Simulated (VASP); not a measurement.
# Sn2AuO2 in VASP: single point with PBE+D3(BJ)

Aim: the single point of Sn2AuO2 with PBE+D3(BJ).

Program: VASP 6.6.1. These are calculated values, not measurements. Logs are shortened: lines on timing, memory, paths and dates and some standing lists are left out, and cuts for length are marked.

### 1 The cell of the first run

The cell holds a slab with vacuum, 5 atoms: a = 3.820 Å, b = 3.820 Å, c = 19.363 Å, α = 90.00°, β = 90.00°, γ = 90.00°.

### 2 Single point, PBE+D3(BJ), collinear spin

Input file INCAR:

```
SYSTEM = Sn2AuO2
ALGO = Normal
DIPOL = 0.5 0.5 0.311
EDIFF = 1E-6
ENCUT = 520
GGA = PE
IDIPOL = 3
ISIF = 2
ISMEAR = 0
ISPIN = 2
IVDW = 12
LASPH = .TRUE.
LCHARG = .FALSE.
LDIPOL = .TRUE.
LMAXMIX = 4
LORBIT = 11
LREAL = .FALSE.
LWAVE = .FALSE.
MAGMOM = 0 0 0 0 1
NBANDS = 38
NELM = 150
PREC = Accurate
SIGMA = 0.05
```

Input file KPOINTS:

```
k-points
0
G
  7 7 1
  0 0 0
```

Input file POSCAR:

```
Sn2AuO2
1.0
    3.8201707215      0.0000000000      0.0000000000
    0.0000000000      3.8201707215      0.0000000000
    0.0000000000      0.0000000000     19.3630363687
Sn O Au
2 2 1
Direct
    0.5000000000      0.0000000000      0.2065791709
    0.0000000000      0.5000000000      0.3286176944
    0.0000000000      0.0000000000      0.2675984327
    0.5000000000      0.5000000000      0.2675984327
    0.1250000000      0.6250000000      0.4835520726
```

Potentials or basis: VASP PAW PBE potentials, release 64 (Sn_d, O, Au).

Command:

```bash
$ cat potpaw_PBE.64/Sn_d/POTCAR potpaw_PBE.64/O/POTCAR potpaw_PBE.64/Au/POTCAR > POTCAR
$ mpirun -np 1 vasp_std > vasp.out
```

OUTCAR:

```text
SYSTEM = Sn2AuO2
   EDIFF = 1E-6
   ENCUT = 520
   GGA = PE
   ISIF = 2
   ISMEAR = 0
   ISPIN = 2
   IVDW = 12
   LASPH = .TRUE.
   LORBIT = 11
   LREAL = .FALSE.
   NELM = 150
   PREC = Accurate
 IVDW          = 12

 ion  position               nearest neighbor table
   1  0.500  0.000  0.207-   3 2.25   4 2.25   4 2.25   3 2.25   2 3.59   2 3.59   2 3.59   2 3.59

   2  0.000  0.500  0.329-   3 2.25   4 2.25   3 2.25   4 2.25   5 3.08   1 3.59   1 3.59   1 3.59
                             1 3.59
   3  0.000  0.000  0.268-   2 2.25   2 2.25   1 2.25   1 2.25
   4  0.500  0.500  0.268-   2 2.25   2 2.25   1 2.25   1 2.25
   5  0.125  0.625  0.484-   2 3.08

  LATTYP: Found a simple tetragonal cell.
 ALAT       =     3.8201707215
 C/A-ratio  =     5.0686311635

  Lattice vectors:

 A1 = (   3.8201707215,   0.0000000000,   0.0000000000)
 A2 = (   0.0000000000,   3.8201707215,   0.0000000000)
 A3 = (   0.0000000000,   0.0000000000,  19.3630363687)

Analysis of symmetry for initial positions (statically):
=====================================================================
 Subroutine PRICEL returns:
 Original cell was already a primitive cell.

 Routine SETGRP: Setting up the symmetry group for a
 simple tetragonal supercell.

 Subroutine GETGRP returns: Found  2 space group operations
 (whereof  1 operations were pure point group operations)
 out of a pool of 16 trial point group operations.

The static configuration has the point symmetry C_1 .
 The point group associated with its full space group is C_1h.

Analysis of symmetry for dynamics (positions and initial velocities):
=====================================================================
 Subroutine PRICEL returns:
 Original cell was already a primitive cell.

 Routine SETGRP: Setting up the symmetry group for a
 simple tetragonal supercell.

 Subroutine GETGRP returns: Found  2 space group operations
 (whereof  1 operations were pure point group operations)
 out of a pool of 16 trial point group operations.

The dynamic configuration has the point symmetry C_1 .
 The point group associated with its full space group is C_1h.

Analysis of structural, dynamic, and magnetic symmetry:
=====================================================================
 Subroutine PRICEL returns:
 Original cell was already a primitive cell.

 Routine SETGRP: Setting up the symmetry group for a
 simple tetragonal supercell.

 Subroutine GETGRP returns: Found  2 space group operations
 (whereof  1 operations were pure point group operations)
 out of a pool of 16 trial point group operations.

The overall configuration has the point symmetry C_1 .
 The point group associated with its full space group is C_1h.

 Subroutine INISYM returns: Found  2 space group operations
 (whereof  1 operations are pure point group operations),
 and found     1 'primitive' translations

----------------------------------------------------------------------------------------

                                     Primitive cell

  volume of cell :     282.5784

  direct lattice vectors                    reciprocal lattice vectors
     3.820170721  0.000000000  0.000000000     0.261768406  0.000000000  0.000000000
     0.000000000  3.820170721  0.000000000     0.000000000  0.261768406  0.000000000
     0.000000000  0.000000000 19.363036369     0.000000000  0.000000000  0.051644793

  length of vectors
     3.820170721  3.820170721 19.363036369     0.261768406  0.261768406  0.051644793

  position of ions in fractional coordinates (direct lattice)
     0.500000000  0.000000000  0.206579171
     0.000000000  0.500000000  0.328617694
     0.000000000  0.000000000  0.267598433
     0.500000000  0.500000000  0.267598433
     0.125000000  0.625000000  0.483552073

  ion indices of the primitive-cell ions
   primitive index   ion index
                 1           1
                 2           2
                 3           3
                 4           4
[... 44 lines left out ...]
  0.428571  0.428571  0.000000      2.000000
 -0.428571  0.428571  0.000000      2.000000
   k-points           NKPTS =     16   k-points in BZ     NKDIM =     16   number of bands    NBANDS=     38
   number of dos      NEDOS =    301   number of ions     NIONS =      5
   total plane-waves  NPLWV = 112896
   dimension x,y,z NGX =    28 NGY =   28 NGZ =  144
   dimension x,y,z NGXF=    56 NGYF=   56 NGZF=  288
   ions per type =               2   2   1
   NGX,Y,Z   is equivalent  to a cutoff of  12.19, 12.19, 12.36 a.u.
   NGXF,Y,Z  is equivalent  to a cutoff of  24.37, 24.37, 24.73 a.u.
 SYSTEM =  Sn2AuO2
   PREC   = accura    normal or accurate (medium, high low for compatibility)
   ISTART =      0    job   : 0-new  1-cont  2-samecut
   ICHARG =      2    charge: 1-file 2-atom 10-const
   ISPIN  =      2    spin polarized calculation?
   LNONCOLLINEAR =      F non collinear calculations
   LSORBIT =      F    spin-orbit coupling
   LASPH  =      T    aspherical Exc in radial PAW
   ENCUT  =  520.0 eV  38.22 Ry    6.18 a.u.   7.10  7.10 36.00*2*pi/ulx,y,z
   NELM   =    150;   NELMIN=  2; NELMDL= -5     # of ELM steps
   EDIFF  = 0.1E-05   stopping-criterion for ELM
   LREAL  =      F    real-space projection
   EDIFFG = 0.1E-04   stopping-criterion for IOM
   NSW    =      0    number of steps for IOM
   IBRION =     -1    ionic relax: 0-MD 1-quasi-New 2-CG
   NFREE  =      0    steps in history (QN), initial steepest desc. (CG)
   ISIF   =      2    stress and relaxation
   ISYM   =      2    0-nonsym 1-usesym 2-fastsym
   POTIM  = 0.5000    time-step for ionic-motion
   TEBEG  =    0.0;   TEEND  =   0.0 temperature during run
   PSTRESS=    0.0 pullay stress
   NELECT =      51.0000    total number of electrons
   NUPDOWN=      -1.0000    fix difference up-down
   EMIN   =  10.00;   EMAX   =-10.00  energy-range for DOS
   EFERMI =   0.00;   METHOD = LEGACY
   ISMEAR =     0;   SIGMA  =   0.05  broadening in eV -4-tet -1-fermi 0-gaus
   EFERMI_NEDOS =   21; number of points for ismear=-14 and -15
   IALGO  =     38    algorithm
   IMIX   =      4    mixing-type and parameters
     AMIX     =   0.40;   BMIX     =  1.00
     AMIX_MAG =   1.60;   BMIX_MAG =  1.00
  volume/ion in A,a.u.               =      56.52       381.39
  Fermi-wavevector in a.u.,A,eV,Ry     =   0.925164  1.748306 11.645604  0.855928
  Thomas-Fermi vector in A             =   2.050988
   LORBIT       =     11    0 simple, 1 ext, 2 COOP (PROOUT), +10 PAW based schemes
   GGA     = PE    functional components
   LHFCALC =     F    Hartree Fock is set to
   AEXX    =    0.0000 exact exchange contribution
   IVDW    =    12    specifies the selected vdW correction
   LEPSILON=     F    determine dielectric tensor
   LRPA    =     F    only Hartree local field effects (RPA)
 spin polarized calculation
 Gauss-broadening in eV      SIGMA  =   0.05
  energy-cutoff  :      520.00
  volume of cell :      282.58
 maximum number of plane-waves:      7644
   NGX = 15   NGY = 15   NGZ = 73

 dipolmoment           0.000000      0.000000     -0.035132 electrons x Angstroem

 number of electron      50.9999979 magnetization       0.0002632

 number of electron      50.9999979 magnetization      -0.0000329

 dipolmoment           0.000000      0.000000      0.117836 electrons x Angstroem

 Free energy of the ion-electron system (eV)
  ---------------------------------------------------
  ext. energy  EPLUGINS =         0.00000000
  ---------------------------------------------------
  free energy    TOTEN  =       -23.94074271 eV

  energy without entropy =      -23.93757749  energy(sigma->0) =      -23.93916010

 E-fermi :  -0.7791     XC(G=0):  -4.3848

 val. band max:       -0.7989150381   @ k =  -0.2857   0.2857   0.0000
 cond. band min:      -0.7407914865   @ k =   0.4286   0.0000   0.0000
 fundamental gap:      0.0581235516
 Fermi energy:        -0.7791312551

 spin component 1

 k-point     1 :       0.0000    0.0000    0.0000
  band No.  band energies     occupation
      1     -22.9473      1.00000
      2     -22.5862      1.00000
      3     -22.5595      1.00000
      4     -22.5538      1.00000
      5     -22.5478      1.00000
      6     -22.5175      1.00000
[... 629 lines left out ...]
     36       5.4929      0.00000
     37       6.7082      0.00000
 Fermi energy:        -0.7791312551

 spin component 2

 k-point     1 :       0.0000    0.0000    0.0000
  band No.  band energies     occupation
      1     -22.9473      1.00000
      2     -22.5862      1.00000
      3     -22.5595      1.00000
      4     -22.5538      1.00000
      5     -22.5478      1.00000
      6     -22.5175      1.00000
[... 629 lines left out ...]
     36       5.4929      0.00000
     37       6.6981      0.00000
 [bands above 37 left out]

------------------------ aborting loop because EDIFF is reached ----------------------------------------

 vacuum level on the upper side and lower side of the slab       (xc-potential included)         0.707        -0.714

 Edisp (eV)   -0.83077

 E8    (eV) :    -0.3745

  FORCE on cell =-STRESS in cart. coord.  units (eV):
  Direction    XX          YY          ZZ          XY          YZ          ZX
  --------------------------------------------------------------------------------------
  -------------------------------------------------------------------------------------
  Total      -1.33078    -1.33078    -2.29344    -0.06902    -0.29415    -0.29415
  in kB      -7.54532    -7.54532   -13.00346    -0.39135    -1.66777    -1.66777
  external pressure =       -9.36 kB  Pullay stress =        0.00 kB

 VOLUME and BASIS-vectors are now :
 -----------------------------------------------------------------------------
  energy-cutoff  :      520.00
  volume of cell :      282.58
      direct lattice vectors                 reciprocal lattice vectors
     3.820170721  0.000000000  0.000000000     0.261768406  0.000000000  0.000000000
     0.000000000  3.820170721  0.000000000     0.000000000  0.261768406  0.000000000
     0.000000000  0.000000000 19.363036369     0.000000000  0.000000000  0.051644793

 POSITION                                       TOTAL-FORCE (eV/Angst)
 -----------------------------------------------------------------------------------
      1.91009      0.00000      4.00000         0.004054      0.004054     -0.080664
      0.00000      1.91009      6.36304         0.138718      0.138718      0.494370
      0.00000      0.00000      5.18152         0.006980     -0.041346      0.138220
      1.91009      1.91009      5.18152        -0.041346      0.006980      0.138220
      0.47752      2.38761      9.36304        -0.108406     -0.108406     -0.690146
 -----------------------------------------------------------------------------------
    total drift:                               -0.000050     -0.000050      0.000179

  FREE ENERGIE OF THE ION-ELECTRON SYSTEM (eV)
  ---------------------------------------------------
  free  energy   TOTEN  =       -24.7715149771 eV

  energy  without entropy=      -24.7683497591  energy(sigma->0) =      -24.76993237

 vacuum level on the upper side and lower side of the slab         4.547         3.088

 total charge

# of ion       s       p       d       tot
------------------------------------------
    1        1.281   0.762  10.054  12.097
    2        1.251   0.751  10.064  12.066
    3        1.579   3.425   0.000   5.004
    4        1.579   3.425   0.000   5.004
    5        0.518   0.040   8.911   9.469
--------------------------------------------------
tot          6.208   8.402  29.030  43.640

 magnetization (x)

# of ion       s       p       d       tot
------------------------------------------
    1        0.000  -0.000   0.000   0.000
    2       -0.000  -0.000   0.000  -0.000
    3        0.000  -0.000   0.000  -0.000
    4        0.000  -0.000   0.000  -0.000
    5        0.000   0.000  -0.000  -0.000
--------------------------------------------------
tot          0.000  -0.000  -0.000   0.000
```

Wall time 8.2 min (1 thread of Intel Xeon (Emerald Rapids), shared host); peak memory 0.6 GiB.

What came out:

```
Free energy                                           : -24.7715 eV
Largest force                                         : 0.707 eV/Å
Net moment                                            : 0.00 μB per cell
Valence electrons inside the program's atomic spheres : Sn 12.10, 12.07; O 5.00; Au 9.47
Dispersion energy per atom                            : -0.166 eV
```

Forces in eV/Å, atoms in the order of the input:
```
Sn   0.004  0.004 -0.081
Sn   0.139  0.139  0.494
O    0.007 -0.041  0.138
O   -0.041  0.007  0.138
Au  -0.108 -0.108 -0.690
```

Caveat: spin-orbit coupling is left out, which moves the levels of the heavy elements.
